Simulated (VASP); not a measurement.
# Au (Pm-3m) in VASP: notebook

The runs below take Au through electric field gradients, with PBE.

Program: VASP 6.6.1. These are calculated values, not measurements. Logs are shortened: lines on timing, memory, paths and dates and some standing lists are left out, and cuts for length are marked.

### Step 1. The cell of the first run

The structure is cubic, space group Pm-3m (No. 221). Conventional cell: a = 2.748 Å, b = 2.748 Å, c = 2.748 Å, α = 90.00°, β = 90.00°, γ = 90.00°. Within 3.6 Å of Au (site symmetry m-3m) lie 6 Au at 2.75 Å.

### Step 2. Electric field gradients, PBE

Contents of INCAR:

```
PREC = Accurate ; ENCUT = 520
EDIFF = 1E-8 ; ISMEAR = -1
SIGMA = 0.08 ; LREAL = F
LASPH = T ; NELM = 60
ALGO = Normal ; ISIF = 2
LWAVE = F ; LCHARG = F
GGA = PE ; LEFG = T
NBANDS = 12
```

Contents of KPOINTS:

```
regular mesh
0
Gamma
  12 12 12
```

Contents of POSCAR:

```
Au
1.0
    2.7478812043      0.0000000000      0.0000000000
    0.0000000000      2.7478812043      0.0000000000
    0.0000000000      0.0000000000      2.7478812043
Au
1
Direct
    0.0000000000      0.0000000000      0.0000000000
```

Potentials or basis: VASP PAW PBE potentials, release 64 (Au).

On the command line:

```console
> cat potpaw_PBE.64/Au/POTCAR > POTCAR
> mpirun -np 1 vasp_std > vasp.out
```

OUTCAR:

```text
PREC = Accurate
   ENCUT = 520
   EDIFF = 1E-8
   ISMEAR = -1
   LREAL = F
   LASPH = T
   NELM = 60
   ISIF = 2
   GGA = PE

 ion  position               nearest neighbor table
   1  0.000  0.000  0.000-

  LATTYP: Found a simple cubic cell.
 ALAT       =     2.7478812043

  Lattice vectors:

 A1 = (   2.7478812043,   0.0000000000,   0.0000000000)
 A2 = (   0.0000000000,   2.7478812043,   0.0000000000)
 A3 = (   0.0000000000,   0.0000000000,   2.7478812043)

Analysis of symmetry for initial positions (statically):
=====================================================================
 Subroutine PRICEL returns:
 Original cell was already a primitive cell.

 Routine SETGRP: Setting up the symmetry group for a
 simple cubic supercell.

 Subroutine GETGRP returns: Found 48 space group operations
 (whereof 48 operations were pure point group operations)
 out of a pool of 48 trial point group operations.

The static configuration has the point symmetry O_h .

Analysis of symmetry for dynamics (positions and initial velocities):
=====================================================================
 Subroutine PRICEL returns:
 Original cell was already a primitive cell.

 Routine SETGRP: Setting up the symmetry group for a
 simple cubic supercell.

 Subroutine GETGRP returns: Found 48 space group operations
 (whereof 48 operations were pure point group operations)
 out of a pool of 48 trial point group operations.

The dynamic configuration has the point symmetry O_h .

 Subroutine INISYM returns: Found 48 space group operations
 (whereof 48 operations are pure point group operations),
 and found     1 'primitive' translations

----------------------------------------------------------------------------------------

                                     Primitive cell

  volume of cell :      20.7488

  direct lattice vectors                    reciprocal lattice vectors
     2.747881204  0.000000000  0.000000000     0.363916751  0.000000000  0.000000000
     0.000000000  2.747881204  0.000000000     0.000000000  0.363916751  0.000000000
     0.000000000  0.000000000  2.747881204     0.000000000  0.000000000  0.363916751

  length of vectors
     2.747881204  2.747881204  2.747881204     0.363916751  0.363916751  0.363916751

  position of ions in fractional coordinates (direct lattice)
     0.000000000  0.000000000  0.000000000

  ion indices of the primitive-cell ions
   primitive index   ion index
                 1           1

----------------------------------------------------------------------------------------

 KPOINTS: regular mesh

Automatic generation of k-mesh.
 Grid dimensions read from file:
 generate k-points for:   12   12   12

 Generating k-lattice:

  Cartesian coordinates                     Fractional coordinates (reciprocal lattice)
     0.030326396  0.000000000  0.000000000     0.083333333  0.000000000  0.000000000
     0.000000000  0.030326396  0.000000000     0.000000000  0.083333333  0.000000000
     0.000000000  0.000000000  0.030326396     0.000000000  0.000000000  0.083333333

  Length of vectors
     0.030326396  0.030326396  0.030326396

  Shift w.r.t. Gamma in fractional coordinates (k-lattice)
     0.000000000  0.000000000  0.000000000

 Subroutine IBZKPT returns following result:
 ===========================================

 Found     84 irreducible k-points:

 Following reciprocal coordinates:
            Coordinates               Weight
  0.000000  0.000000  0.000000      1.000000
  0.083333  0.000000  0.000000      6.000000
  0.166667  0.000000  0.000000      6.000000
  0.250000  0.000000  0.000000      6.000000
  0.333333  0.000000  0.000000      6.000000
  0.416667  0.000000  0.000000      6.000000
[... 16 lines left out ...]
  0.333333  0.333333  0.000000     12.000000
  0.416667  0.333333  0.000000     24.000000
 [... further k-points ...]
   k-points           NKPTS =     84   k-points in BZ     NKDIM =     84   number of bands    NBANDS=     12
   number of dos      NEDOS =    301   number of ions     NIONS =      1
   total plane-waves  NPLWV =   8000
   dimension x,y,z NGX =    20 NGY =   20 NGZ =   20
   dimension x,y,z NGXF=    40 NGYF=   40 NGZF=   40
   ions per type =               1
   NGX,Y,Z   is equivalent  to a cutoff of  12.10, 12.10, 12.10 a.u.
   NGXF,Y,Z  is equivalent  to a cutoff of  24.20, 24.20, 24.20 a.u.
 SYSTEM =  unknown system
   PREC   = accura    normal or accurate (medium, high low for compatibility)
   ISTART =      0    job   : 0-new  1-cont  2-samecut
   ICHARG =      2    charge: 1-file 2-atom 10-const
   ISPIN  =      1    spin polarized calculation?
   LNONCOLLINEAR =      F non collinear calculations
   LSORBIT =      F    spin-orbit coupling
   LASPH  =      T    aspherical Exc in radial PAW
   ENCUT  =  520.0 eV  38.22 Ry    6.18 a.u.   5.11  5.11  5.11*2*pi/ulx,y,z
   NELM   =     60;   NELMIN=  2; NELMDL= -5     # of ELM steps
   EDIFF  = 0.1E-07   stopping-criterion for ELM
   LREAL  =      F    real-space projection
   EDIFFG = 0.1E-06   stopping-criterion for IOM
   NSW    =      0    number of steps for IOM
   IBRION =     -1    ionic relax: 0-MD 1-quasi-New 2-CG
   NFREE  =      0    steps in history (QN), initial steepest desc. (CG)
   ISIF   =      2    stress and relaxation
   ISYM   =      2    0-nonsym 1-usesym 2-fastsym
   POTIM  = 0.5000    time-step for ionic-motion
   TEBEG  =    0.0;   TEEND  =   0.0 temperature during run
   PSTRESS=    0.0 pullay stress
   NELECT =      11.0000    total number of electrons
   NUPDOWN=      -1.0000    fix difference up-down
   EMIN   =  10.00;   EMAX   =-10.00  energy-range for DOS
   EFERMI =   0.00;   METHOD = LEGACY
   ISMEAR =    -1;   SIGMA  =   0.08  broadening in eV -4-tet -1-fermi 0-gaus
   EFERMI_NEDOS =   21; number of points for ismear=-14 and -15
   IALGO  =     38    algorithm
   IMIX   =      4    mixing-type and parameters
     AMIX     =   0.40;   BMIX     =  1.00
     AMIX_MAG =   1.60;   BMIX_MAG =  1.00
  volume/ion in A,a.u.               =      20.75       140.02
  Fermi-wavevector in a.u.,A,eV,Ry     =   1.324975  2.503840 23.885837  1.755559
  Thomas-Fermi vector in A             =   2.454470
   LORBIT       =      0    0 simple, 1 ext, 2 COOP (PROOUT), +10 PAW based schemes
   GGA     = PE    functional components
   LHFCALC =     F    Hartree Fock is set to
   AEXX    =    0.0000 exact exchange contribution
   IVDW    =     0    specifies the selected vdW correction
   LEPSILON=     F    determine dielectric tensor
   LRPA    =     F    only Hartree local field effects (RPA)
 non-spin polarized calculation
  energy-cutoff  :      520.00
  volume of cell :       20.75
 maximum number of plane-waves:       587
   NGX = 11   NGY = 11   NGZ = 11

 number of electron      10.9999996 magnetization

 Free energy of the ion-electron system (eV)
  ---------------------------------------------------
  ext. energy  EPLUGINS =         0.00000000
  ---------------------------------------------------
  free energy    TOTEN  =        -3.02410986 eV

  energy without entropy =       -3.01720150  energy(sigma->0) =       -3.02065568

 E-fermi :   6.2887     XC(G=0): -11.4286

 val. band max:        6.2772736365   @ k =   0.5000   0.0833   0.0000
 cond. band min:       6.3418812193   @ k =   0.4167   0.1667   0.1667
 fundamental gap:      0.0646075828
 Fermi energy:         6.2887037459

 k-point     1 :       0.0000    0.0000    0.0000
  band No.  band energies     occupation
      1      -1.4727      2.00000
      2       0.6720      2.00000
      3       0.6720      2.00000
      4       4.8348      2.00000
      5       4.8348      2.00000
      6       4.8348      2.00000
      7      20.1206      0.00000
      8      20.1206      0.00000
      9      20.1206      0.00000
     10      24.9289      0.00000
     11      27.3642      0.00000
     12      27.3642      0.00000

 k-point     2 :       0.0833    0.0000    0.0000
  band No.  band energies     occupation
      1      -1.3057      2.00000
      2       0.6973      2.00000
      3       0.8039      2.00000
      4       4.7251      2.00000
      5       4.7251      2.00000
      6       4.8437      2.00000
      7      18.8037      0.00000
      8      20.3948      0.00000
      9      20.3948      0.00000
     10      25.5928      0.00000
     11      26.8224      0.00000
     12      28.2335      0.00000
[... 316 lines left out ...]
 k-point    24 :       0.4167    0.3333    0.0000
  band No.  band energies     occupation
      1       1.1755      2.00000
      2       1.3207      2.00000
      3       3.6792      2.00000
      4       3.9484      2.00000
      5       4.1698      2.00000
      6       6.8525      0.00174
      7      11.2241      0.00000
      8      15.8267      0.00000
      9      20.0095      0.00000
     10      25.8608      0.00000
     11      28.2626      0.00000
     12      28.5047      0.00000

 [... further k-points ...]

------------------------ aborting loop because EDIFF is reached ----------------------------------------

  FORCE on cell =-STRESS in cart. coord.  units (eV):
  Direction    XX          YY          ZZ          XY          YZ          ZX
  --------------------------------------------------------------------------------------
  -------------------------------------------------------------------------------------
  Total       -0.0221724     -0.0221724     -0.0221724      0.0000000      0.0000000     -0.0000000
  in kB       -1.7120974     -1.7120974     -1.7120974      0.0000000      0.0000000     -0.0000000
  external PRESSURE =      -1.7120974 kB  Pullay stress =       0.0000000 kB

 VOLUME and BASIS-vectors are now :
 -----------------------------------------------------------------------------
  energy-cutoff  :      520.00
  volume of cell :       20.75
      direct lattice vectors                 reciprocal lattice vectors
     2.747881204  0.000000000  0.000000000     0.363916751  0.000000000  0.000000000
     0.000000000  2.747881204  0.000000000     0.000000000  0.363916751  0.000000000
     0.000000000  0.000000000  2.747881204     0.000000000  0.000000000  0.363916751

 POSITION                                       TOTAL-FORCE (eV/Angst)
 -----------------------------------------------------------------------------------
      0.00000      0.00000      0.00000         0.000000      0.000000      0.000000
 -----------------------------------------------------------------------------------
    total drift:                                0.000000      0.000000      0.000000

  FREE ENERGIE OF THE ION-ELECTRON SYSTEM (eV)
  ---------------------------------------------------
  free  energy   TOTEN  =        -3.0241098618 eV

  energy  without entropy=       -3.0172014988  energy(sigma->0) =       -3.02065568

 Electric field gradients (V/A^2)
---------------------------------------------------------------------
 ion       V_xx      V_yy      V_zz      V_xy      V_xz      V_yz
---------------------------------------------------------------------
   1      -0.000     0.000    -0.000     0.000    -0.000     0.000
---------------------------------------------------------------------

 Electric field gradients after diagonalization (V/A^2)
 (convention: |V_zz| > |V_xx| > |V_yy|)
----------------------------------------------------------------------
 ion       V_xx      V_yy      V_zz     asymmetry (V_yy - V_xx)/ V_zz
----------------------------------------------------------------------
   1      -0.000    -0.000     0.000       0.106
----------------------------------------------------------------------

           NMR quadrupolar parameters

 Cq : quadrupolar parameter    Cq=e*Q*V_zz/h
 eta: asymmetry parameters     (V_yy - V_xx)/ V_zz
 Q  : nuclear electric quadrupole moment in mb (millibarn)
----------------------------------------------------------------------
 ion       Cq(MHz)       eta       Q (mb)
----------------------------------------------------------------------
   1       0.000       0.106       1.000
----------------------------------------------------------------------
```

It took 14 s on 1 thread of Intel Xeon 8259CL, shared host; peak memory 0.14 GiB.

What came out:

* Free energy: -3.0241 eV
* Pressure: -0.2 GPa

Levels at points of the mesh, in eV from the Fermi level:
| k point | band 1 | band 2 | band 3 | band 4 | band 5 | band 6 | band 7 | band 8 | band 9 | band 10 |
| --- | --- | --- | --- | --- | --- | --- | --- | --- | --- | --- |
| (0.00, 0.00, 0.00) | -7.76 | -5.62 | -5.62 | -1.45 | -1.45 | -1.45 | 13.83 | 13.83 | 13.83 | 18.64 |
| (0.50, 0.00, 0.00) | -5.69 | -5.22 | -2.87 | -2.87 | -1.32 | -0.43 | 2.03 | 16.32 | 18.42 | 18.94 |
| (0.50, 0.50, 0.00) | -5.55 | -4.88 | -2.62 | -2.62 | -0.32 | 3.84 | 3.84 | 6.37 | 11.44 | 20.48 |
| (0.50, 0.50, 0.50) | -4.89 | -4.89 | -4.89 | -0.22 | -0.22 | 8.40 | 8.40 | 8.40 | 10.16 | 12.11 |

Caveat: without QUAD_EFG the Cq values of the log hold for a quadrupole moment of 1 mb, not for the nuclei; spin-orbit coupling is left out, which moves the levels of the heavy elements.

(Continued in part 2 of 3.)
